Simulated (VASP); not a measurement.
# Sn4Ir3 (C2/m) in VASP: single point with PBE

Aim: the single point of Sn4Ir3 with PBE.

Everything below comes from runs of VASP 6.6.1. Logs are shortened: lines on timing, memory, paths and dates and some standing lists are left out, and cuts for length are marked.

**1. The cell of the first run**

Symmetry: C2/m, No. 12, monoclinic system. The conventional cell has a = 12.698 Å, b = 4.221 Å, c = 5.426 Å, α = 90.00°, β = 105.00°, γ = 90.00°. Within 3.7 Å of Sn (site symmetry m) lie 5 Ir at 2.64 to 2.79 Å and 7 Sn at 3.23 to 3.66 Å. Sn (site symmetry m) has 5 Ir at 2.72 to 2.88 Å and 7 Sn at 3.05 to 3.66 Å within 3.7 Å. Within 3.5 Å of Ir (site symmetry 2/m) lie 6 Sn at 2.64 to 2.72 Å and 2 Ir at 2.86 Å. Within 3.6 Å of Ir (site symmetry m) lie 3 Ir at 2.75 to 2.86 Å and 7 Sn at 2.76 to 2.88 Å.

**2. Single point, PBE**

INCAR reads:

```
  PREC = Accurate
  ENCUT = 500
  EDIFF = 1E-6
  ISMEAR = -1
  SIGMA = 0.0347
  LREAL = False
  LASPH = True
  NELM = 120
  ALGO = Normal
  ISIF = 2
  LWAVE = False
  LCHARG = True
  GGA = PE
  LELF = True
  LVHAR = True
  NBANDS = 50
  GGA_COMPAT = False
```

KPOINTS reads:

```
Automatic mesh
0
Gamma
  5 5 4
```

POSCAR reads:

```
Sn4Ir3
1.0
    0.0000000000      4.2209430000      0.0000000000
    6.3490890000     -2.1104720000      0.0000000000
    1.4043260000      0.0000000000     -5.2410080000
Sn Ir
4 3
Direct
    0.1718000000      0.3436000000      0.1877000000
    0.8282000000      0.6564000000      0.8123000000
    0.4286000000      0.8572000000      0.3136000000
    0.5714000000      0.1428000000      0.6864000000
    0.0000000000      0.0000000000      0.0000000000
    0.2147000000      0.4294000000      0.6631000000
    0.7853000000      0.5706000000      0.3369000000
```

Potentials or basis: VASP PAW PBE potentials, release 64 (Sn_d, Ir).

Started as:

```
cat potpaw_PBE.64/Sn_d/POTCAR potpaw_PBE.64/Ir/POTCAR > POTCAR
mpirun -np 1 vasp_std > vasp.out
```

OUTCAR:

```text
PREC = Accurate
   ENCUT = 500
   EDIFF = 1E-6
   ISMEAR = -1
   LREAL = False
   LASPH = True
   NELM = 120
   ISIF = 2
   GGA = PE

 ion  position               nearest neighbor table
   1  0.172  0.344  0.188-   5 2.64   6 2.76   6 2.77   7 2.79   7 2.79   2 3.23   2 3.23   4 3.41
                             4 3.41   3 3.50   3 3.66   3 3.66
   2  0.828  0.656  0.812-   5 2.64   7 2.76   7 2.77   6 2.79   6 2.79   1 3.23   1 3.23   3 3.41
                             3 3.41   4 3.50   4 3.66   4 3.66
   3  0.429  0.857  0.314-   5 2.72   5 2.72   7 2.77   7 2.77   6 2.88   4 3.05   2 3.41   2 3.41
                             4 3.42   1 3.50   1 3.66   1 3.66
   4  0.571  0.143  0.686-   5 2.72   5 2.72   6 2.77   6 2.77   7 2.88   3 3.05   1 3.41   1 3.41
                             3 3.42   2 3.50   2 3.66   2 3.66
   5  0.000  0.000  0.000-   1 2.64   2 2.64   4 2.72   3 2.72   4 2.72   3 2.72   7 2.86   6 2.86

   6  0.215  0.429  0.663-   7 2.75   7 2.75   1 2.76   4 2.77   4 2.77   1 2.77   2 2.79   2 2.79
                             5 2.86   3 2.88
   7  0.785  0.571  0.337-   6 2.75   6 2.75   2 2.76   3 2.77   3 2.77   2 2.77   1 2.79   1 2.79
                             5 2.86   4 2.88

  LATTYP: Found a base centered monoclinic cell.
 ALAT       =    12.6981780000
 B/A-ratio  =     0.3324054049
 C/A-ratio  =     0.4272968372
 COS(beta)  =    -0.2588194129

  Lattice vectors:

 A1 = (  -6.3490890000,  -2.1104710000,   0.0000000000)
 A2 = (  -6.3490890000,   2.1104720000,   0.0000000000)
 A3 = (   1.4043260000,   0.0000000000,  -5.2410080000)

Analysis of symmetry for initial positions (statically):
=====================================================================
 Subroutine PRICEL returns:
 Original cell was already a primitive cell.

 Routine SETGRP: Setting up the symmetry group for a
 base centered monoclinic supercell.

 Subroutine GETGRP returns: Found  4 space group operations
 (whereof  4 operations were pure point group operations)
 out of a pool of  4 trial point group operations.

The static configuration has the point symmetry C_2h.

Analysis of symmetry for dynamics (positions and initial velocities):
=====================================================================
 Subroutine PRICEL returns:
 Original cell was already a primitive cell.

 Routine SETGRP: Setting up the symmetry group for a
 base centered monoclinic supercell.

 Subroutine GETGRP returns: Found  4 space group operations
 (whereof  4 operations were pure point group operations)
 out of a pool of  4 trial point group operations.

The dynamic configuration has the point symmetry C_2h.

 Subroutine INISYM returns: Found  4 space group operations
 (whereof  4 operations are pure point group operations),
 and found     1 'primitive' translations

----------------------------------------------------------------------------------------

                                     Primitive cell

  volume of cell :     140.4545

  direct lattice vectors                    reciprocal lattice vectors
     0.000000000  4.220943000  0.000000000     0.078751474  0.236913884  0.021101426
     6.349089000 -2.110472000  0.000000000     0.157502911  0.000000000  0.042202842
     1.404326000  0.000000000 -5.241008000     0.000000000  0.000000000 -0.190802991

  length of vectors
     4.220943000  6.690666872  5.425891297     0.250549902  0.163059029  0.190802991

  position of ions in fractional coordinates (direct lattice)
     0.171800000  0.343600000  0.187700000
     0.828200000  0.656400000  0.812300000
     0.428600000  0.857200000  0.313600000
     0.571400000  0.142800000  0.686400000
     0.000000000  0.000000000  0.000000000
     0.214700000  0.429400000  0.663100000
     0.785300000  0.570600000  0.336900000

  ion indices of the primitive-cell ions
   primitive index   ion index
                 1           1
                 2           2
                 3           3
                 4           4
                 5           5
                 6           6
                 7           7

----------------------------------------------------------------------------------------

 KPOINTS: Automatic mesh

Automatic generation of k-mesh.
 Grid dimensions read from file:
 generate k-points for:    5    5    4

 Generating k-lattice:

  Cartesian coordinates                     Fractional coordinates (reciprocal lattice)
     0.015750295  0.047382777  0.004220285     0.200000000  0.000000000  0.000000000
     0.031500582  0.000000000  0.008440568     0.000000000  0.200000000  0.000000000
     0.000000000  0.000000000 -0.047700748     0.000000000  0.000000000  0.250000000

  Length of vectors
     0.050109980  0.032611806  0.047700748

  Shift w.r.t. Gamma in fractional coordinates (k-lattice)
     0.000000000  0.000000000  0.000000000

 Subroutine IBZKPT returns following result:
 ===========================================

 Found     33 irreducible k-points:

 Following reciprocal coordinates:
            Coordinates               Weight
  0.000000  0.000000  0.000000      1.000000
  0.200000  0.000000  0.000000      4.000000
  0.400000  0.000000  0.000000      4.000000
  0.000000  0.200000  0.000000      2.000000
  0.200000  0.200000  0.000000      4.000000
  0.400000  0.200000  0.000000      4.000000
[... 16 lines left out ...]
  0.200000 -0.400000  0.250000      4.000000
  0.000000 -0.200000  0.250000      2.000000
 [... further k-points ...]
   k-points           NKPTS =     33   k-points in BZ     NKDIM =     33   number of bands    NBANDS=     50
   number of dos      NEDOS =    301   number of ions     NIONS =      7
   total plane-waves  NPLWV =  64000
   dimension x,y,z NGX =    32 NGY =   50 NGZ =   40
   dimension x,y,z NGXF=    64 NGYF=  100 NGZF=   80
   ions per type =               4   3
   NGX,Y,Z   is equivalent  to a cutoff of  12.60, 12.42, 12.26 a.u.
   NGXF,Y,Z  is equivalent  to a cutoff of  25.21, 24.85, 24.51 a.u.
 SYSTEM =  unknown system
   PREC   = accura    normal or accurate (medium, high low for compatibility)
   ISTART =      0    job   : 0-new  1-cont  2-samecut
   ICHARG =      2    charge: 1-file 2-atom 10-const
   ISPIN  =      1    spin polarized calculation?
   LNONCOLLINEAR =      F non collinear calculations
   LSORBIT =      F    spin-orbit coupling
   LASPH  =      T    aspherical Exc in radial PAW
   ENCUT  =  500.0 eV  36.75 Ry    6.06 a.u.   7.70 12.20  9.89*2*pi/ulx,y,z
   NELM   =    120;   NELMIN=  2; NELMDL= -5     # of ELM steps
   EDIFF  = 0.1E-05   stopping-criterion for ELM
   LREAL  =      F    real-space projection
   EDIFFG = 0.1E-04   stopping-criterion for IOM
   NSW    =      0    number of steps for IOM
   IBRION =     -1    ionic relax: 0-MD 1-quasi-New 2-CG
   NFREE  =      0    steps in history (QN), initial steepest desc. (CG)
   ISIF   =      2    stress and relaxation
   ISYM   =      2    0-nonsym 1-usesym 2-fastsym
   POTIM  = 0.5000    time-step for ionic-motion
   TEBEG  =    0.0;   TEEND  =   0.0 temperature during run
   PSTRESS=    0.0 pullay stress
   NELECT =      83.0000    total number of electrons
   NUPDOWN=      -1.0000    fix difference up-down
   EMIN   =  10.00;   EMAX   =-10.00  energy-range for DOS
   EFERMI =   0.00;   METHOD = LEGACY
   ISMEAR =    -1;   SIGMA  =   0.03  broadening in eV -4-tet -1-fermi 0-gaus
   EFERMI_NEDOS =   21; number of points for ismear=-14 and -15
   IALGO  =     38    algorithm
   IMIX   =      4    mixing-type and parameters
     AMIX     =   0.40;   BMIX     =  1.00
     AMIX_MAG =   1.60;   BMIX_MAG =  1.00
  volume/ion in A,a.u.               =      20.06       135.40
  Fermi-wavevector in a.u.,A,eV,Ry     =   1.373796  2.596098 25.678490  1.887316
  Thomas-Fermi vector in A             =   2.499281
   LORBIT       =      0    0 simple, 1 ext, 2 COOP (PROOUT), +10 PAW based schemes
   GGA     = PE    functional components
   LHFCALC =     F    Hartree Fock is set to
   AEXX    =    0.0000 exact exchange contribution
   IVDW    =     0    specifies the selected vdW correction
   LEPSILON=     F    determine dielectric tensor
   LRPA    =     F    only Hartree local field effects (RPA)
 non-spin polarized calculation
  energy-cutoff  :      500.00
  volume of cell :      140.45
 maximum number of plane-waves:      3591
   NGX = 15   NGY = 25   NGZ = 19

 number of electron      82.9999991 magnetization

 Free energy of the ion-electron system (eV)
  ---------------------------------------------------
  ext. energy  EPLUGINS =         0.00000000
  ---------------------------------------------------
  free energy    TOTEN  =       -43.02815834 eV

  energy without entropy =      -43.00497357  energy(sigma->0) =      -43.01656595

 E-fermi :   9.1781     XC(G=0): -11.7229

 val. band max:        9.1772938607   @ k =   0.2000   0.4000   0.5000
 cond. band min:       9.1851128787   @ k =   0.4000   0.0000   0.0000
 fundamental gap:      0.0078190180
 Fermi energy:         9.1781324585

 k-point     1 :       0.0000    0.0000    0.0000
  band No.  band energies     occupation
      1     -12.3184      2.00000
      2     -12.2730      2.00000
      3     -12.2298      2.00000
      4     -12.2079      2.00000
      5     -12.2052      2.00000
      6     -12.1961      2.00000
[... 42 lines left out ...]
     49      14.2321      0.00000
     50      14.6275      0.00000

 k-point     2 :       0.2000    0.0000    0.0000
  band No.  band energies     occupation
      1     -12.3081      2.00000
      2     -12.2612      2.00000
      3     -12.2325      2.00000
      4     -12.2243      2.00000
      5     -12.2073      2.00000
      6     -12.1976      2.00000
[... 42 lines left out ...]
     49      13.6585      0.00000
     50      14.5029      0.00000

 k-point     3 :       0.4000    0.0000    0.0000
  band No.  band energies     occupation
      1     -12.2826      2.00000
      2     -12.2542      2.00000
      3     -12.2337      2.00000
      4     -12.2255      2.00000
      5     -12.2170      2.00000
      6     -12.2018      2.00000
[... 1102 lines left out ...]
     49      13.4914      0.00000
     50      14.6003      0.00000

 k-point    24 :       0.0000   -0.2000    0.2500
  band No.  band energies     occupation
      1     -12.3136      2.00000
      2     -12.2733      2.00000
      3     -12.2298      2.00000
      4     -12.2056      2.00000
      5     -12.1990      2.00000
      6     -12.1886      2.00000
[... 42 lines left out ...]
     49      13.3459      0.00000
     50      13.5764      0.00000

 [... further k-points ...]

------------------------ aborting loop because EDIFF is reached ----------------------------------------

  FORCE on cell =-STRESS in cart. coord.  units (eV):
  Direction    XX          YY          ZZ          XY          YZ          ZX
  --------------------------------------------------------------------------------------
  -------------------------------------------------------------------------------------
  Total        1.6630085      3.9921988      5.6123632     -0.0000002     -0.0000002      1.3855788
  in kB       18.9700874     45.5393702     64.0207308     -0.0000018     -0.0000026     15.8054214
  external PRESSURE =      42.8433961 kB  Pullay stress =       0.0000000 kB

 VOLUME and BASIS-vectors are now :
 -----------------------------------------------------------------------------
  energy-cutoff  :      500.00
  volume of cell :      140.45
      direct lattice vectors                 reciprocal lattice vectors
     0.000000000  4.220943000  0.000000000     0.078751474  0.236913884  0.021101426
     6.349089000 -2.110472000  0.000000000     0.157502911  0.000000000  0.042202842
     1.404326000  0.000000000 -5.241008000     0.000000000  0.000000000 -0.190802991

 POSITION                                       TOTAL-FORCE (eV/Angst)
 -----------------------------------------------------------------------------------
      2.44514     -0.00000     -0.98374         0.259791     -0.000000      0.173967
      5.30828      2.11047     -4.25727        -0.259791      0.000000     -0.173967
      5.88284     -0.00000     -1.64358         0.480084     -0.000000     -0.151223
      1.87058      2.11047     -3.59743        -0.480084      0.000000      0.151223
      0.00000      0.00000      0.00000        -0.000000      0.000000      0.000000
      3.65751     -0.00000     -3.47531         0.412456     -0.000000     -0.870965
      4.09591      2.11047     -1.76570        -0.412456      0.000000      0.870965
 -----------------------------------------------------------------------------------
    total drift:                               -0.000000      0.000000      0.000000

  FREE ENERGIE OF THE ION-ELECTRON SYSTEM (eV)
  ---------------------------------------------------
  free  energy   TOTEN  =       -43.0281583369 eV

  energy  without entropy=      -43.0049735680  energy(sigma->0) =      -43.01656595
```

Run time: 3.4 min. Hardware: 1 thread of Oxide Virtual Turin-like, shared host; peak memory 0.3 GiB.

Results:

| Property | Result |
| --- | --- |
| Free energy | -43.0282 eV |
| Pressure | 4.3 GPa |
| Largest force | 0.964 eV/Å |
| Band gap on the k mesh | zero (an odd number of electrons rules out a gap without spin polarisation) |

Forces in eV/Å, atoms in the order of the input:
```
Sn   0.260  0.000  0.174
Sn  -0.260  0.000 -0.174
Sn   0.480  0.000 -0.151
Sn  -0.480  0.000  0.151
Ir   0.000  0.000  0.000
Ir   0.412  0.000 -0.871
Ir  -0.412  0.000  0.871
```

Levels at points of the mesh, in eV from the Fermi level:
```
           k point  band 37  band 38  band 39  band 40  band 41  band 42  band 43  band 44  band 45  band 46
(0.00, 0.00, 0.00)    -1.45    -1.33    -1.30    -0.96     0.23     0.55     0.70     1.44     1.60     2.50
(0.00, 0.00, 0.50)    -1.97    -0.98    -0.59    -0.57     0.64     0.93     1.45     2.96     3.24     3.26
```

Caveat: the cell stands under pressure; spin-orbit coupling is left out, which moves the levels of the heavy elements.
